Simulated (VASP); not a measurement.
# Se (P6/mmm) in VASP: further runs, part 2 of 2

VASP 6.6.1. The steps go on from the part before.

## 3. Single point, LDA

This run uses another cell than the first one, of 19.41 Å³/atom.

The input, INCAR:

```
SYSTEM = Se
PREC = Accurate ; ENCUT = 520
EDIFF = 1E-6 ; ISMEAR = -1
SIGMA = 0.1 ; LREAL = .False.
LASPH = .True. ; NELM = 60
ALGO = Normal ; ISIF = 2
LWAVE = .False. ; LCHARG = .False.
GGA = CA ; NBANDS = 16
```

The input, KPOINTS:

```
Automatic mesh
0
Gamma
  10 10 13
  0 0 0
```

The input, POSCAR:

```
Se
1.0
    4.6538744582      0.0000000000      0.0000000000
   -2.3269372291      4.0303735069      0.0000000000
    0.0000000000      0.0000000000      3.1051736948
Se
3
Direct
    1.0000000000      0.0000000000      0.0000000000
    0.3333333333      0.6666666667      0.5000000000
    0.6666666667      0.3333333333      0.5000000000
```

Potentials or basis: VASP PAW LDA potentials, release 64 (Se).

The run is started by

```sh
> cat potpaw_LDA.64/Se/POTCAR > POTCAR
> mpirun -np 1 vasp_std > vasp.out
```

OUTCAR:

```text
SYSTEM = Se
   PREC = Accurate
   ENCUT = 520
   EDIFF = 1E-6
   ISMEAR = -1
   LREAL = .False.
   LASPH = .True.
   NELM = 60
   ISIF = 2
   GGA = CA

 ion  position               nearest neighbor table
   1  0.000  0.000  0.000-
   2  0.333  0.667  0.500-   3 2.69   3 2.69   3 2.69
   3  0.667  0.333  0.500-   2 2.69   2 2.69   2 2.69

  LATTYP: Found a hexagonal cell.
 ALAT       =     4.6538744582
 C/A-ratio  =     0.6672233475

  Lattice vectors:

 A1 = (   4.6538744582,   0.0000000000,   0.0000000000)
 A2 = (  -2.3269372291,   4.0303735069,   0.0000000000)
 A3 = (   0.0000000000,   0.0000000000,   3.1051736948)

Analysis of symmetry for initial positions (statically):
=====================================================================
 Subroutine PRICEL returns:
 Original cell was already a primitive cell.

 Routine SETGRP: Setting up the symmetry group for a
 hexagonal supercell.

 Subroutine GETGRP returns: Found 24 space group operations
 (whereof 24 operations were pure point group operations)
 out of a pool of 24 trial point group operations.

The static configuration has the point symmetry D_6h.

Analysis of symmetry for dynamics (positions and initial velocities):
=====================================================================
 Subroutine PRICEL returns:
 Original cell was already a primitive cell.

 Routine SETGRP: Setting up the symmetry group for a
 hexagonal supercell.

 Subroutine GETGRP returns: Found 24 space group operations
 (whereof 24 operations were pure point group operations)
 out of a pool of 24 trial point group operations.

The dynamic configuration has the point symmetry D_6h.

 Subroutine INISYM returns: Found 24 space group operations
 (whereof 24 operations are pure point group operations),
 and found     1 'primitive' translations

----------------------------------------------------------------------------------------

                                     Primitive cell

  volume of cell :      58.2433

  direct lattice vectors                    reciprocal lattice vectors
     4.653874458  0.000000000  0.000000000     0.214874726  0.124057981  0.000000000
    -2.326937229  4.030373507  0.000000000     0.000000000  0.248115962  0.000000000
     0.000000000  0.000000000  3.105173695     0.000000000  0.000000000  0.322043176

  length of vectors
     4.653874458  4.653874458  3.105173695     0.248115962  0.248115962  0.322043176

  position of ions in fractional coordinates (direct lattice)
     0.000000000  0.000000000  0.000000000
     0.333333333  0.666666667  0.500000000
     0.666666667  0.333333333  0.500000000

  ion indices of the primitive-cell ions
   primitive index   ion index
                 1           1
                 2           2
                 3           3

----------------------------------------------------------------------------------------

 KPOINTS: Automatic mesh

Automatic generation of k-mesh.
 Grid dimensions read from file:
 generate k-points for:   10   10   13

 Generating k-lattice:

  Cartesian coordinates                     Fractional coordinates (reciprocal lattice)
     0.021487473  0.012405798  0.000000000     0.100000000  0.000000000  0.000000000
     0.000000000  0.024811596  0.000000000     0.000000000  0.100000000  0.000000000
     0.000000000  0.000000000  0.024772552     0.000000000  0.000000000  0.076923077

  Length of vectors
     0.024811596  0.024811596  0.024772552

  Shift w.r.t. Gamma in fractional coordinates (k-lattice)
     0.000000000  0.000000000  0.000000000

 Subroutine IBZKPT returns following result:
 ===========================================

 Found     98 irreducible k-points:

 Following reciprocal coordinates:
            Coordinates               Weight
  0.000000  0.000000  0.000000      1.000000
  0.100000  0.000000  0.000000      6.000000
  0.200000  0.000000  0.000000      6.000000
  0.300000  0.000000  0.000000      6.000000
  0.400000  0.000000  0.000000      6.000000
  0.500000  0.000000  0.000000      3.000000
[... 16 lines left out ...]
  0.300000  0.100000  0.076923     24.000000
  0.400000  0.100000  0.076923     24.000000
 [... further k-points ...]
   k-points           NKPTS =     98   k-points in BZ     NKDIM =     98   number of bands    NBANDS=     16
   number of dos      NEDOS =    301   number of ions     NIONS =      3
   total plane-waves  NPLWV =  31104
   dimension x,y,z NGX =    36 NGY =   36 NGZ =   24
   dimension x,y,z NGXF=    72 NGYF=   72 NGZF=   48
   ions per type =               3
   NGX,Y,Z   is equivalent  to a cutoff of  12.86, 12.86, 12.85 a.u.
   NGXF,Y,Z  is equivalent  to a cutoff of  25.72, 25.72, 25.70 a.u.
 SYSTEM =  Se
   PREC   = accura    normal or accurate (medium, high low for compatibility)
   ISTART =      0    job   : 0-new  1-cont  2-samecut
   ICHARG =      2    charge: 1-file 2-atom 10-const
   ISPIN  =      1    spin polarized calculation?
   LNONCOLLINEAR =      F non collinear calculations
   LSORBIT =      F    spin-orbit coupling
   LASPH  =      T    aspherical Exc in radial PAW
   ENCUT  =  520.0 eV  38.22 Ry    6.18 a.u.   8.65  8.65  5.77*2*pi/ulx,y,z
   NELM   =     60;   NELMIN=  2; NELMDL= -5     # of ELM steps
   EDIFF  = 0.1E-05   stopping-criterion for ELM
   LREAL  =      F    real-space projection
   EDIFFG = 0.1E-04   stopping-criterion for IOM
   NSW    =      0    number of steps for IOM
   IBRION =     -1    ionic relax: 0-MD 1-quasi-New 2-CG
   NFREE  =      0    steps in history (QN), initial steepest desc. (CG)
   ISIF   =      2    stress and relaxation
   ISYM   =      2    0-nonsym 1-usesym 2-fastsym
   POTIM  = 0.5000    time-step for ionic-motion
   TEBEG  =    0.0;   TEEND  =   0.0 temperature during run
   PSTRESS=    0.0 pullay stress
   NELECT =      18.0000    total number of electrons
   NUPDOWN=      -1.0000    fix difference up-down
   EMIN   =  10.00;   EMAX   =-10.00  energy-range for DOS
   EFERMI =   0.00;   METHOD = LEGACY
   ISMEAR =    -1;   SIGMA  =   0.10  broadening in eV -4-tet -1-fermi 0-gaus
   EFERMI_NEDOS =   21; number of points for ismear=-14 and -15
   IALGO  =     38    algorithm
   IMIX   =      4    mixing-type and parameters
     AMIX     =   0.40;   BMIX     =  1.00
     AMIX_MAG =   1.60;   BMIX_MAG =  1.00
  volume/ion in A,a.u.               =      19.41       131.02
  Fermi-wavevector in a.u.,A,eV,Ry     =   1.106837  2.091619 16.668340  1.225088
  Thomas-Fermi vector in A             =   2.243343
   LORBIT       =      0    0 simple, 1 ext, 2 COOP (PROOUT), +10 PAW based schemes
   GGA     = CA    functional components
   LHFCALC =     F    Hartree Fock is set to
   AEXX    =    0.0000 exact exchange contribution
   IVDW    =     0    specifies the selected vdW correction
   LEPSILON=     F    determine dielectric tensor
   LRPA    =     F    only Hartree local field effects (RPA)
 non-spin polarized calculation
  energy-cutoff  :      520.00
  volume of cell :       58.24
 maximum number of plane-waves:      1601
 NGX is ok and might be reduce to    36

 number of electron      17.9999999 magnetization

 Free energy of the ion-electron system (eV)
  ---------------------------------------------------
  ext. energy  EPLUGINS =         0.00000000
  ---------------------------------------------------
  free energy    TOTEN  =       -11.06529917 eV

  energy without entropy =      -10.99648109  energy(sigma->0) =      -11.03089013

 E-fermi :   6.2154     XC(G=0): -10.9603

 val. band max:        6.2091720086   @ k =   0.3000   0.0000   0.3077
 cond. band min:       6.2235109701   @ k =   0.3000   0.0000   0.4615
 fundamental gap:      0.0143389615
 Fermi energy:         6.2154069331

 k-point     1 :       0.0000    0.0000    0.0000
  band No.  band energies     occupation
      1     -10.5303      2.00000
      2      -5.7014      2.00000
      3      -5.3847      2.00000
      4       0.7291      2.00000
      5       0.7291      2.00000
      6       1.5775      2.00000
[... 8 lines left out ...]
     15      17.9857      0.00000
     16      18.0522      0.00000
[... 419 lines left out ...]
 k-point    24 :       0.4000    0.1000    0.0769
  band No.  band energies     occupation
      1      -8.8760      2.00000
      2      -8.0526      2.00000
      3      -6.4835      2.00000
      4      -0.5689      2.00000
      5       2.7053      2.00000
      6       4.1442      2.00000
[... 8 lines left out ...]
     15      14.9536      0.00000
     16      15.6552      0.00000

 [... further k-points ...]

------------------------ aborting loop because EDIFF is reached ----------------------------------------

  FORCE on cell =-STRESS in cart. coord.  units (eV):
  Direction    XX          YY          ZZ          XY          YZ          ZX
  --------------------------------------------------------------------------------------
  -------------------------------------------------------------------------------------
  Total        0.0088760      0.0088760      0.2076376      0.0000000      0.0000000      0.0000000
  in kB        0.2441651      0.2441651      5.7117713      0.0000000      0.0000000      0.0000000
  external PRESSURE =       2.0667005 kB  Pullay stress =       0.0000000 kB

 VOLUME and BASIS-vectors are now :
 -----------------------------------------------------------------------------
  energy-cutoff  :      520.00
  volume of cell :       58.24
      direct lattice vectors                 reciprocal lattice vectors
     4.653874458  0.000000000  0.000000000     0.214874726  0.124057981  0.000000000
    -2.326937229  4.030373507  0.000000000     0.000000000  0.248115962  0.000000000
     0.000000000  0.000000000  3.105173695     0.000000000  0.000000000  0.322043176

 POSITION                                       TOTAL-FORCE (eV/Angst)
 -----------------------------------------------------------------------------------
      0.00000      0.00000      0.00000         0.000000      0.000000     -0.000000
     -0.00000      2.68692      1.55259         0.000000      0.000000      0.000000
      2.32694      1.34346      1.55259        -0.000000      0.000000     -0.000000
 -----------------------------------------------------------------------------------
    total drift:                                0.000000      0.000000     -0.000000

  FREE ENERGIE OF THE ION-ELECTRON SYSTEM (eV)
  ---------------------------------------------------
  free  energy   TOTEN  =       -11.0652991686 eV

  energy  without entropy=      -10.9964810852  energy(sigma->0) =      -11.03089013
```

Wall time 43 s (1 thread of AMD EPYC 9R45 (Zen 5), shared host); peak memory 0.16 GiB.

Results:

| Property | Result |
| --- | --- |
| Free energy | -11.0653 eV |
| Pressure | 0.2 GPa |
| Band gap on the k mesh | zero (bands 9 and 10 overlap by 4.45 eV) |

## 4. Relaxation of cell and atoms, LDA

This run uses another cell than the first one, of 21.81 Å³/atom.

The input, INCAR:

```
PREC = Accurate
ENCUT = 600
EDIFF = 1E-6
ISMEAR = -1
SIGMA = 0.1
LREAL = F
LASPH = T
NELM = 60
ALGO = Normal
ISIF = 3
LWAVE = F
LCHARG = F
IBRION = 2
NSW = 80
EDIFFG = -0.01
```

The input, KPOINTS:

```
regular mesh
0
Gamma
  7 7 10
```

The input, POSCAR:

```
Se
1.0
    4.9764452362      0.0000000000      0.0000000000
   -2.4882226181      4.3097279951      0.0000000000
    0.0000000000      0.0000000000      3.0505609298
Se
3
Direct
    0.0000000000      0.0000000000      0.0000000000
    0.3333333333      0.6666666667      0.5000000000
    0.6666666667      0.3333333333      0.5000000000
```

The run is started by

```sh
> cat potpaw_LDA.64/Se/POTCAR > POTCAR
> mpirun -np 1 vasp_std > vasp.out
```

It took 2.8 min on 1 thread of AMD EPYC 9R45 (Zen 5), shared host; peak memory 0.17 GiB.

Results (log left out):

* Free energy: -11.0856 eV
* Relaxed volume: 19.46 Å³/atom
* Relaxed cell: a = 4.656 Å, b = 4.656 Å, c = 3.109 Å, α = 90.00°, β = 90.00°, γ = 120.00°
* Space group after relaxing (to 0.1 Å): P6/mmm (No. 191)
* Energy gained by relaxing: 80.3 meV/atom
* Ionic steps: 18
* Pressure after relaxing: 0.0 GPa
* Band gap on the k mesh: zero (bands 9 and 10 overlap by 4.49 eV)

Step by step:
| step | energy change (eV) | largest force (eV/Å) | pressure (GPa) | volume (Å³) |
| --- | --- | --- | --- | --- |
| 1 | 0.0000 | 0.0000 | -8.24 | 65.43 |
| 2 | -0.1890 | 0.0000 | 4.23 | 55.37 |
| 3 | -0.2198 | 0.0000 | 0.01 | 57.81 |
| 4 | -0.2197 | 0.0000 | -0.21 | 57.95 |
| 5 | -0.2202 | 0.0000 | -0.20 | 57.95 |
| 6 | -0.2222 | 0.0000 | -0.15 | 57.93 |
| 7 | -0.2279 | 0.0000 | 0.02 | 57.88 |
| 8 | -0.2379 | 0.0000 | 0.61 | 57.75 |
| 9 | -0.2161 | 0.0000 | 2.80 | 57.35 |
| 10 | -0.2389 | 0.0000 | 0.98 | 57.68 |
| 11 | -0.2390 | 0.0000 | 0.89 | 57.70 |
| 12 | -0.2393 | 0.0000 | 0.84 | 57.75 |
| 13 | -0.2398 | 0.0000 | 0.69 | 57.91 |
| 14 | -0.2397 | 0.0000 | 0.41 | 58.24 |
| 15 | -0.2399 | 0.0000 | 0.56 | 58.06 |
| 16 | -0.2402 | 0.0000 | 0.45 | 58.12 |
| 17 | -0.2407 | 0.0000 | 0.11 | 58.30 |
| 18 | -0.2408 | 0.0000 | -0.03 | 58.37 |

Final structure:
```xyz
3
Lattice="4.6560 0.0000 0.0000 -2.3280 4.0322 0.0000 0.0000 0.0000 3.1093" Properties=species:S:1:pos:R:3 pbc="T T T"
Se    0.0000    0.0000    0.0000
Se    0.0000    2.6881    1.5547
Se    2.3280    1.3441    1.5547
```

Levels at points of the mesh, in eV from the Fermi level:
```csv
k point,band 5,band 6,band 7,band 8,band 9,band 10,band 11,band 12,band 13
"(0.00, 0.00, 0.00)",-5.45,-4.60,-4.60,-1.56,2.38,2.51,3.53,3.53,4.85
"(0.00, 0.00, 0.50)",-4.28,-4.28,-3.66,-2.50,-1.81,-1.81,-0.73,-0.73,4.31
```

## 5. Summary

| task | cell | k mesh | cutoff (eV) | gap on the mesh (eV) | pressure (GPa) |
| --- | --- | --- | --- | --- | --- |
| single point | a = 4.833, b = 4.833, c = 3.225 Å, angles 90.0, 90.0, 120.0°, 3 atoms | 9 × 9 × 11 | 520 | none | -7.5 |
| single point | a = 4.654, b = 4.654, c = 3.105 Å, angles 90.0, 90.0, 120.0°, 3 atoms | 10 × 10 × 13 | 520 | none | 0.2 |
| relaxation of cell and atoms | relaxed from a = 4.976, b = 4.976, c = 3.051 Å, angles 90.0, 90.0, 120.0°, 3 atoms | 7 × 7 × 10 | 600 | none | 0.0 |

Alike in all rows: level LDA; potentials or basis VASP PAW LDA potentials, release 64 (Se); no spin polarisation; smearing fermi-dirac 0.1 eV.

Caveats: the cell stands under tension (at least some runs).

Absolute energies hang on the potentials; compare differences alone.

The gap in the log of VASP goes by the Fermi energy; the results here count the filled bands.